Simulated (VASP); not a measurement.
Input of a VASP 6.6.1 run:

The input INCAR:

```
PREC = Accurate ; ENCUT = 520
EDIFF = 1E-7 ; ISMEAR = 0
SIGMA = 0.1 ; LREAL = F
LASPH = T ; NELM = 100
ALGO = Fast ; ISIF = 2
LWAVE = F ; LCHARG = T
GGA = PS ; LELF = T
LVHAR = T ; NBANDS = 19
```

The input KPOINTS:

```
regular mesh
0
Gamma
  18 18 10
```

The input POSCAR:

```
Cr
1.0
    2.7140000000      0.0000000000      0.0000000000
   -1.3570000000      2.3503929459      0.0000000000
    0.0000000000      0.0000000000      4.4100000000
Cr
2
Direct
    0.3333333333      0.6666666667      0.2500000000
    0.6666666667      0.3333333333      0.7500000000
```

Potentials or basis: VASP PAW PBE potentials, release 64 (Cr_pv).

The run is started by

```bash
$ cat potpaw_PBE.64/Cr_pv/POTCAR > POTCAR
$ mpirun -np 1 vasp_std > vasp.out
```

Problem. Predict the band gap on the k mesh.

Solution. Zero (bands 12 and 13 overlap by 0.99 eV).

Problem. What does it give for the pressure?

Solution. -34.2 GPa.

Stress tensor (GPa, compression positive):
```
-37.42   0.00   0.00
  0.00 -37.42   0.00
  0.00   0.00 -27.82
```

Caveat: the stress differs along the axes, from -37 to -28 GPa; the PAW data sets were made with another functional, which shifts forces and pressure a little; the run has no spin polarisation. Spin polarisation is off, so any magnetic state and its effect on volume and gap are missing.

Timing: the PBEsol single point behind this (2 atoms in its input) needed 4.1 min of wall time on one MPI rank of Intel Xeon 8259CL. The host was shared, so the time is rough.
